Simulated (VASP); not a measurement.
Set up this calculation in VASP 6.6.1, as the native input.

| Quantity | Value |
| --- | --- |
| Task | single point |
| Functional | PBEsol |
| Potentials or basis | VASP PAW PBE potentials, release 64 (Bi_d, Se) |
| Cutoff | 500 eV |
| k mesh | 12 × 12 × 12 |
| Occupations | gaussian, width 0.03 eV |
| Spin | no spin polarisation |
| Dipole correction | no |
| Further INCAR settings | ALGO = Normal; EDIFF = 1e-06; NBANDS = 32 |

The structure of Bi2Se3 lies in POSCAR:

```
Bi2Se3
1.0
    2.0135411877      1.1625185467      9.5399067001
   -2.0135411877      1.1625185467      9.5399067001
    0.0000000000     -2.3250370935      9.5399067001
Bi Se
2 3
Direct
    0.4002583896      0.4002583896      0.4002583896
    0.5997416104      0.5997416104      0.5997416104
    0.0000000000      0.0000000000      0.0000000000
    0.2116390873      0.2116390873      0.2116390873
    0.7883609127      0.7883609127      0.7883609127
```

This cell differs from its parent crystal: strain -0.025 along x and y, +0.000 along z.

One way to write it, as run:

INCAR

```
SYSTEM = Bi2Se3
ALGO = Normal
EDIFF = 1E-6
ENCUT = 500
GGA = PS
GGA_COMPAT = .FALSE.
ISIF = 2
ISMEAR = 0
LASPH = .TRUE.
LCHARG = .TRUE.
LELF = .TRUE.
LREAL = .FALSE.
LVHAR = .TRUE.
LWAVE = .FALSE.
NBANDS = 32
NELM = 120
PREC = Accurate
SIGMA = 0.03
```

KPOINTS

```
k-points
0
G
  12 12 12
  0 0 0
```

Potentials or basis: VASP PAW PBE potentials, release 64 (Bi_d, Se).

Launch:

```bash
$ cat potpaw_PBE.64/Bi_d/POTCAR potpaw_PBE.64/Se/POTCAR > POTCAR
$ mpirun -np 1 vasp_std > vasp.out
```

It gave:

```json
{
 "Pressure": "3.7 GPa",
 "Largest force": "0.378 eV/Å",
 "Band gap on the k mesh": "0.15 eV"
}
```

Caveat: the cell differs from its parent crystal (strain -0.025 along x and y, +0.000 along z); the cell stands under pressure; the PAW data sets were made with another functional, which shifts forces and pressure a little; spin-orbit coupling is left out, which moves the levels of the heavy elements.

It took 95 min on 1 thread of Oxide Virtual Turin-like Processor, on a shared host, peak memory 1.1 GiB.
